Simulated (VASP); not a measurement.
A run of VASP 6.6.1:

Contents of INCAR:

```
PREC = Accurate
ENCUT = 500
EDIFF = 1E-7
ISMEAR = 0
SIGMA = 0.01
LREAL = F
LASPH = T
NELM = 120
ALGO = Normal
ISIF = 3
LWAVE = F
LCHARG = F
GGA = PE
IBRION = 2
NSW = 100
EDIFFG = -0.002
GGA_COMPAT = F
NELMIN = 4
```

The input KPOINTS:

```
regular mesh
0
Gamma
  8 8 8
```

Contents of POSCAR:

```
PbSe
1.0
    0.0000000000      3.0620000000      3.0620000000
    3.0620000000      0.0000000000      3.0620000000
    3.0620000000      3.0620000000      0.0000000000
Pb Se
1 1
Direct
    0.0000000000      0.0000000000      0.0000000000
    0.5000000000      0.5000000000      0.5000000000
```

Potentials or basis: VASP PAW PBE potentials, release 64 (Pb_d, Se).

Command:

```sh
$ cat potpaw_PBE.64/Pb_d/POTCAR potpaw_PBE.64/Se/POTCAR > POTCAR
$ mpirun -np 1 vasp_std > vasp.out
```

Hardware: 1 thread of Intel Xeon 8481C (shared host).

**Question.** Estimate the wall time of this run.

**Answer.** It took 33 s on 1 thread of Intel Xeon 8481C (shared host), peak memory 0.2 GiB. Counts: scf iterations 31, k points 29, ion steps 3.
